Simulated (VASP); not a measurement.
# Si6Te (Pm-3m) in VASP: single point with PBE

Aim: the single point of Si6Te with PBE.

Everything below comes from runs of VASP 6.6.1. Logs are shortened: lines on timing, memory, paths and dates and some standing lists are left out, and cuts for length are marked.

## (1) The cell of the first run

It takes space group Pm-3m (No. 221, cubic). Conventional cell: a = 5.937 Å, b = 5.937 Å, c = 5.937 Å, α = 90.00°, β = 90.00°, γ = 90.00°. Within 3.2 Å of Si (site symmetry 4mm) lie 5 Si at 2.45 to 2.48 Å. Te (site symmetry m-3m) has 24 Si at 4.38 Å within 5.7 Å.

## (2) Single point, PBE, collinear spin

INCAR reads:

```
SYSTEM = Si6Te
ALGO = Normal
EDIFF = 1E-6
ENCUT = 500
GGA = PE
GGA_COMPAT = .False.
ISIF = 2
ISMEAR = 0
ISPIN = 2
LASPH = .True.
LCHARG = .False.
LORBIT = 11
LREAL = .False.
LWAVE = .False.
MAGMOM = 0 0 0 0 0 0 0.64
NBANDS = 28
NELM = 200
PREC = Accurate
SIGMA = 0.1
```

KPOINTS reads:

```
k-points
0
Gamma
  6 6 6
  0 0 0
```

POSCAR reads:

```
Si6Te
1.0
    5.9365604289      0.0000000000      0.0000000000
    0.0000000000      5.9365604289      0.0000000000
    0.0000000000      0.0000000000      5.9365604289
Si Te
6 1
Direct
    0.7914331901      0.5000000000      0.5000000000
    0.2085668099      0.5000000000      0.5000000000
    0.5000000000      0.5000000000      0.7914331901
    0.5000000000      0.5000000000      0.2085668099
    0.5000000000      0.2085668099      0.5000000000
    0.5000000000      0.7914331901      0.5000000000
    0.0000000000      0.0000000000      0.0000000000
```

Potentials or basis: VASP PAW PBE potentials, release 64 (Si, Te).

The run is started by

```bash
cat potpaw_PBE.64/Si/POTCAR potpaw_PBE.64/Te/POTCAR > POTCAR
mpirun -np 1 vasp_std > vasp.out
```

OUTCAR:

```text
SYSTEM = Si6Te
   EDIFF = 1E-6
   ENCUT = 500
   GGA = PE
   ISIF = 2
   ISMEAR = 0
   ISPIN = 2
   LASPH = .True.
   LORBIT = 11
   LREAL = .False.
   NELM = 200
   PREC = Accurate

 ion  position               nearest neighbor table
   1  0.791  0.500  0.500-   3 2.45   4 2.45   5 2.45   6 2.45   2 2.48
   2  0.209  0.500  0.500-   3 2.45   4 2.45   5 2.45   6 2.45   1 2.48
   3  0.500  0.500  0.791-   1 2.45   2 2.45   5 2.45   6 2.45   4 2.48
   4  0.500  0.500  0.209-   1 2.45   2 2.45   5 2.45   6 2.45   3 2.48
   5  0.500  0.209  0.500-   1 2.45   2 2.45   3 2.45   4 2.45   6 2.48
   6  0.500  0.791  0.500-   1 2.45   2 2.45   3 2.45   4 2.45   5 2.48
   7  0.000  0.000  0.000-

  LATTYP: Found a simple cubic cell.
 ALAT       =     5.9365604289

  Lattice vectors:

 A1 = (   5.9365604289,   0.0000000000,   0.0000000000)
 A2 = (   0.0000000000,   5.9365604289,   0.0000000000)
 A3 = (   0.0000000000,   0.0000000000,   5.9365604289)

Analysis of symmetry for initial positions (statically):
=====================================================================
 Subroutine PRICEL returns:
 Original cell was already a primitive cell.

 Routine SETGRP: Setting up the symmetry group for a
 simple cubic supercell.

 Subroutine GETGRP returns: Found 48 space group operations
 (whereof 48 operations were pure point group operations)
 out of a pool of 48 trial point group operations.

The static configuration has the point symmetry O_h .

Analysis of symmetry for dynamics (positions and initial velocities):
=====================================================================
 Subroutine PRICEL returns:
 Original cell was already a primitive cell.

 Routine SETGRP: Setting up the symmetry group for a
 simple cubic supercell.

 Subroutine GETGRP returns: Found 48 space group operations
 (whereof 48 operations were pure point group operations)
 out of a pool of 48 trial point group operations.

The dynamic configuration has the point symmetry O_h .

Analysis of structural, dynamic, and magnetic symmetry:
=====================================================================
 Subroutine PRICEL returns:
 Original cell was already a primitive cell.

 Routine SETGRP: Setting up the symmetry group for a
 simple cubic supercell.

 Subroutine GETGRP returns: Found 48 space group operations
 (whereof 48 operations were pure point group operations)
 out of a pool of 48 trial point group operations.

The overall configuration has the point symmetry O_h .

 Subroutine INISYM returns: Found 48 space group operations
 (whereof 48 operations are pure point group operations),
 and found     1 'primitive' translations

----------------------------------------------------------------------------------------

                                     Primitive cell

  volume of cell :     209.2207

  direct lattice vectors                    reciprocal lattice vectors
     5.936560429  0.000000000  0.000000000     0.168447708  0.000000000  0.000000000
     0.000000000  5.936560429  0.000000000     0.000000000  0.168447708  0.000000000
     0.000000000  0.000000000  5.936560429     0.000000000  0.000000000  0.168447708

  length of vectors
     5.936560429  5.936560429  5.936560429     0.168447708  0.168447708  0.168447708

  position of ions in fractional coordinates (direct lattice)
     0.791433190  0.500000000  0.500000000
     0.208566810  0.500000000  0.500000000
     0.500000000  0.500000000  0.791433190
     0.500000000  0.500000000  0.208566810
     0.500000000  0.208566810  0.500000000
     0.500000000  0.791433190  0.500000000
     0.000000000  0.000000000  0.000000000

  ion indices of the primitive-cell ions
   primitive index   ion index
                 1           1
                 2           2
                 3           3
                 4           4
                 5           5
                 6           6
                 7           7

----------------------------------------------------------------------------------------

[... 45 lines left out ...]
  0.500000  0.500000  0.500000      1.000000
   k-points           NKPTS =     20   k-points in BZ     NKDIM =     20   number of bands    NBANDS=     28
   number of dos      NEDOS =    301   number of ions     NIONS =      7
   total plane-waves  NPLWV = 110592
   dimension x,y,z NGX =    48 NGY =   48 NGZ =   48
   dimension x,y,z NGXF=    96 NGYF=   96 NGZF=   96
   ions per type =               6   1
   NGX,Y,Z   is equivalent  to a cutoff of  13.44, 13.44, 13.44 a.u.
   NGXF,Y,Z  is equivalent  to a cutoff of  26.88, 26.88, 26.88 a.u.
 SYSTEM =  Si6Te
   PREC   = accura    normal or accurate (medium, high low for compatibility)
   ISTART =      0    job   : 0-new  1-cont  2-samecut
   ICHARG =      2    charge: 1-file 2-atom 10-const
   ISPIN  =      2    spin polarized calculation?
   LNONCOLLINEAR =      F non collinear calculations
   LSORBIT =      F    spin-orbit coupling
   LASPH  =      T    aspherical Exc in radial PAW
   ENCUT  =  500.0 eV  36.75 Ry    6.06 a.u.  10.82 10.82 10.82*2*pi/ulx,y,z
   NELM   =    200;   NELMIN=  2; NELMDL= -5     # of ELM steps
   EDIFF  = 0.1E-05   stopping-criterion for ELM
   LREAL  =      F    real-space projection
   EDIFFG = 0.1E-04   stopping-criterion for IOM
   NSW    =      0    number of steps for IOM
   IBRION =     -1    ionic relax: 0-MD 1-quasi-New 2-CG
   NFREE  =      0    steps in history (QN), initial steepest desc. (CG)
   ISIF   =      2    stress and relaxation
   ISYM   =      2    0-nonsym 1-usesym 2-fastsym
   POTIM  = 0.5000    time-step for ionic-motion
   TEBEG  =    0.0;   TEEND  =   0.0 temperature during run
   PSTRESS=    0.0 pullay stress
   NELECT =      30.0000    total number of electrons
   NUPDOWN=      -1.0000    fix difference up-down
   EMIN   =  10.00;   EMAX   =-10.00  energy-range for DOS
   EFERMI =   0.00;   METHOD = LEGACY
   ISMEAR =     0;   SIGMA  =   0.10  broadening in eV -4-tet -1-fermi 0-gaus
   EFERMI_NEDOS =   21; number of points for ismear=-14 and -15
   IALGO  =     38    algorithm
   IMIX   =      4    mixing-type and parameters
     AMIX     =   0.40;   BMIX     =  1.00
     AMIX_MAG =   1.60;   BMIX_MAG =  1.00
  volume/ion in A,a.u.               =      29.89       201.70
  Fermi-wavevector in a.u.,A,eV,Ry     =   0.856868  1.619245  9.989696  0.734222
  Thomas-Fermi vector in A             =   1.973835
   LORBIT       =     11    0 simple, 1 ext, 2 COOP (PROOUT), +10 PAW based schemes
   GGA     = PE    functional components
   LHFCALC =     F    Hartree Fock is set to
   AEXX    =    0.0000 exact exchange contribution
   IVDW    =     0    specifies the selected vdW correction
   LEPSILON=     F    determine dielectric tensor
   LRPA    =     F    only Hartree local field effects (RPA)
 spin polarized calculation
 Gauss-broadening in eV      SIGMA  =   0.10
  energy-cutoff  :      500.00
  volume of cell :      209.22
 maximum number of plane-waves:      5400
 NGX is ok and might be reduce to    48

 number of electron      30.0000000 magnetization       0.5936210

 Free energy of the ion-electron system (eV)
  ---------------------------------------------------
  ext. energy  EPLUGINS =         0.00000000
  ---------------------------------------------------
  free energy    TOTEN  =       -29.53000884 eV

  energy without entropy =      -29.48844078  energy(sigma->0) =      -29.50922481

 E-fermi :   3.0677     XC(G=0):  -7.9971

 val. band max:        3.0566897980   @ k =   0.3333   0.1667   0.0000
 cond. band min:       3.0793890305   @ k =   0.5000   0.1667   0.1667
 fundamental gap:      0.0226992325
 Fermi energy:         3.0676529547

 spin component 1

 k-point     1 :       0.0000    0.0000    0.0000
  band No.  band energies     occupation
      1      -9.8435      1.00000
      2      -6.2985      1.00000
      3      -4.7007      1.00000
      4      -4.7007      1.00000
      5      -4.7007      1.00000
      6      -4.0390      1.00000
[... 589 lines left out ...]
     26       7.6283      0.00000
     27       7.6283      0.00000
 Fermi energy:         3.0676529547

 spin component 2

 k-point     1 :       0.0000    0.0000    0.0000
  band No.  band energies     occupation
      1      -9.8358      1.00000
      2      -5.9255      1.00000
      3      -4.6941      1.00000
      4      -4.6941      1.00000
      5      -4.6941      1.00000
      6      -4.0592      1.00000
[... 589 lines left out ...]
     26       7.6470      0.00000
     27       7.6470      0.00000
 [bands above 27 left out]

------------------------ aborting loop because EDIFF is reached ----------------------------------------

  FORCE on cell =-STRESS in cart. coord.  units (eV):
  Direction    XX          YY          ZZ          XY          YZ          ZX
  --------------------------------------------------------------------------------------
  -------------------------------------------------------------------------------------
  Total        0.2379518      0.2379518      0.2379518      0.0000000     -0.0000000     -0.0000000
  in kB        1.8221950      1.8221950      1.8221950      0.0000000     -0.0000000     -0.0000000
  external PRESSURE =       1.8221950 kB  Pullay stress =       0.0000000 kB

 VOLUME and BASIS-vectors are now :
 -----------------------------------------------------------------------------
  energy-cutoff  :      500.00
  volume of cell :      209.22
      direct lattice vectors                 reciprocal lattice vectors
     5.936560429  0.000000000  0.000000000     0.168447708  0.000000000  0.000000000
     0.000000000  5.936560429  0.000000000     0.000000000  0.168447708  0.000000000
     0.000000000  0.000000000  5.936560429     0.000000000  0.000000000  0.168447708

 POSITION                                       TOTAL-FORCE (eV/Angst)
 -----------------------------------------------------------------------------------
      4.69839      2.96828      2.96828        -0.068297      0.000000     -0.000000
      1.23817      2.96828      2.96828         0.068297      0.000000      0.000000
      2.96828      2.96828      4.69839         0.000000      0.000000     -0.068297
      2.96828      2.96828      1.23817        -0.000000      0.000000      0.068297
      2.96828      1.23817      2.96828        -0.000000      0.068297      0.000000
      2.96828      4.69839      2.96828        -0.000000     -0.068297     -0.000000
      0.00000      0.00000      0.00000        -0.000000      0.000000     -0.000000
 -----------------------------------------------------------------------------------
    total drift:                                0.000000      0.000000     -0.000000

  FREE ENERGIE OF THE ION-ELECTRON SYSTEM (eV)
  ---------------------------------------------------
  free  energy   TOTEN  =       -29.5300088440 eV

  energy  without entropy=      -29.4884407779  energy(sigma->0) =      -29.50922481

 total charge

# of ion       s       p       d       tot
------------------------------------------
    1        0.850   0.763   0.000   1.613
    2        0.850   0.763   0.000   1.613
    3        0.850   0.763   0.000   1.613
    4        0.850   0.763   0.000   1.613
    5        0.850   0.763   0.000   1.613
    6        0.850   0.763   0.000   1.613
    7        1.390   1.873   0.002   3.265
--------------------------------------------------
tot          6.489   6.451   0.002  12.942

 magnetization (x)

# of ion       s       p       d       tot
------------------------------------------
    1        0.001   0.001   0.000   0.001
    2        0.001   0.001   0.000   0.001
    3        0.001   0.001   0.000   0.001
    4        0.001   0.001   0.000   0.001
    5        0.001   0.001   0.000   0.001
    6        0.001   0.001   0.000   0.001
    7        0.005   0.307   0.000   0.312
--------------------------------------------------
tot          0.009   0.310   0.000   0.319
```

Wall time 5.6 min (1 thread of Oxide Virtual Turin-like, shared host); peak memory 0.45 GiB.

What came out:

```
Free energy                                           : -29.5300 eV
Pressure                                              : 0.2 GPa
Largest force                                         : 0.068 eV/Å
Net moment                                            : 0.59 μB per cell
Site moments                                          : Si +0.00; Te +0.31 μB
Valence electrons inside the program's atomic spheres : Si 1.61; Te 3.27
```

Forces on the atoms (eV/Å):
```
Si  -0.068  0.000  0.000
Si   0.068  0.000  0.000
Si   0.000  0.000 -0.068
Si   0.000  0.000  0.068
Si   0.000  0.068  0.000
Si   0.000 -0.068  0.000
Te   0.000  0.000  0.000
```

Levels at points of the mesh, in eV from the Fermi level:
Spin up:
| k point | band 12 | band 13 | band 14 | band 15 | band 16 | band 17 | band 18 | band 19 |
| --- | --- | --- | --- | --- | --- | --- | --- | --- |
| (0.00, 0.00, 0.00) | -0.76 | -0.76 | -0.76 | 0.21 | 0.21 | 0.21 | 1.97 | 1.97 |
| (0.50, 0.00, 0.00) | -1.56 | -0.43 | -0.23 | -0.23 | -0.17 | 0.59 | 0.59 | 1.36 |
| (0.50, 0.50, 0.00) | -1.91 | -1.07 | -1.07 | -1.01 | -0.60 | 1.18 | 1.18 | 2.74 |
| (0.50, 0.50, 0.50) | -1.87 | -1.87 | -0.58 | -0.16 | -0.16 | -0.16 | 2.62 | 2.62 |
Spin down:
```csv
k point,band 10,band 11,band 12,band 13,band 14,band 15,band 16,band 17,band 18,band 19
"(0.00, 0.00, 0.00)",-2.34,-2.34,-0.46,-0.46,-0.46,0.18,0.18,0.18,2.04,2.04
"(0.50, 0.00, 0.00)",-3.12,-2.31,-1.55,-0.19,-0.10,0.13,0.13,0.57,0.57,1.35
"(0.50, 0.50, 0.00)",-3.01,-3.01,-1.92,-1.02,-0.83,-0.83,-0.24,1.27,1.27,2.70
"(0.50, 0.50, 0.50)",-3.27,-3.27,-1.88,-1.88,-0.60,0.19,0.19,0.19,2.61,2.61
```

Caveat: a moment this small can come from the mesh or the smearing; spin-orbit coupling is left out, which moves the levels of the heavy elements.
